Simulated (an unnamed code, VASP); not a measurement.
# Si2Mo: VASP beside the unnamed code

The input INCAR:

```
SYSTEM = Si2Mo
  PREC = Accurate
  ENCUT = 400
  EDIFF = 1E-6
  ISMEAR = 1
  SIGMA = 0.1
  LREAL = .FALSE.
  LASPH = .TRUE.
  NELM = 120
  ALGO = Normal
  ISIF = 2
  LWAVE = .FALSE.
  LCHARG = .FALSE.
  LDIPOL = .TRUE.
  IDIPOL = 3
  DIPOL = 0.5 0.5 0.375
  GGA = PE
  NBANDS = 43
  GGA_COMPAT = .FALSE.
  NELMDL = -8
```

KPOINTS

```
Automatic mesh
0
G
  10 10 1
  0 0 0
```

Contents of POSCAR:

```
Si2Mo
1.0
    3.2165956294      0.0000000000      0.0000000000
    0.0000000000      3.2165956294      0.0000000000
    0.0000000000      0.0000000000     29.7078052470
Si Mo
6 3
Direct
    0.0000000000      0.0000000000      0.2019671245
    0.0000000000      1.0000000000      0.2864848078
    0.5000000000      0.5000000000      0.3305347806
    0.5000000000      0.5000000000      0.4189897315
    0.0000000000      0.0000000000      0.4632762672
    0.0000000000      0.0000000000      0.5487045415
    0.5000000000      0.5000000000      0.2432367247
    0.0000000000      0.0000000000      0.3749614414
    0.5000000000      0.5000000000      0.5064098692
```

Input for the unnamed code:

```yaml
crystal:
  lattice:
    - [3.2165956294, 0.0, 0.0]
    - [0.0, 3.2165956294, 0.0]
    - [0.0, 0.0, 29.707805247]
  atoms:
    - { symbol: Si, position: [0.0, 0.0, 0.2019671245] }
    - { symbol: Mo, position: [0.5, 0.5, 0.2432367247] }
    - { symbol: Si, position: [0.0, 1.0, 0.2864848078] }
    - { symbol: Si, position: [0.5, 0.5, 0.3305347806] }
    - { symbol: Mo, position: [0.0, 0.0, 0.3749614414] }
    - { symbol: Si, position: [0.5, 0.5, 0.4189897315] }
    - { symbol: Si, position: [0.0, 0.0, 0.4632762672] }
    - { symbol: Mo, position: [0.5, 0.5, 0.5064098692] }
    - { symbol: Si, position: [0.0, 0.0, 0.5487045415] }
basis:
  ecutwfc: 420
kpoints:
  mp_grid: { grid: [10, 10, 1] }
hamiltonian:
  xc: pbe
  pseudopotentials: { kind: paw, paw: { folder: soft_1 } }
scf:
  occupations: { method: methfessel_paxton, width: 0.1 }
  n_extra_bands: 9
  max_iter: 160
output:
  forces: true
  eigenvalues: true
  write_density: true
  write_potential: true
  elf: true
  volumetric_format: npy
efield:
  axis: 3
  dipole_correction: true
```

Alike in both runs: task single point; functional PBE; k mesh 10 × 10 × 1; occupations methfessel-paxton of order 1, width 0.1 eV; no spin polarisation.

```csv
,VASP,unnamed code
version,VASP 6.6.1,unnamed code
potentials or method,"VASP PAW PBE potentials, release 64 (Si, Mo_sv), cutoff 400 eV","scalar-relativistic, plane waves, PAW"
valence electrons in the cell,66,66
```

|  | VASP | unnamed code | unnamed code less VASP |
| --- | --- | --- | --- |
| gap on the k mesh at the Fermi level (eV) | none | none | - |
| rms of the force components (eV/Å) | 0.066 | 0.067 | +0.0019 |

A gap of «none» marks a metal or a gap that the smearing closes. With one functional, cell and mesh, what is left measures potentials, basis and numerics.

Time and hardware:

|  | VASP | unnamed code |
| --- | --- | --- |
| wall time | not given | 14 s |
| run on | 1 core | 4 threads |
| processor | AMD EPYC 7R13 (Zen 3) | AMD EPYC 7R43 (Zen 3) |
| launch command | `mpirun -np 1 vasp_std > vasp.out` | `dft run input.yaml --threads 4 --pin off --max-ram 10240MiB --backend cpu --events-out ev --progress --plain --runs-dir out` |

Each time is that of a single run on a host shared with other jobs, which can slow it. A time includes anything else that the run computed. The unnamed code was a development build. These times show the scale of the cost.
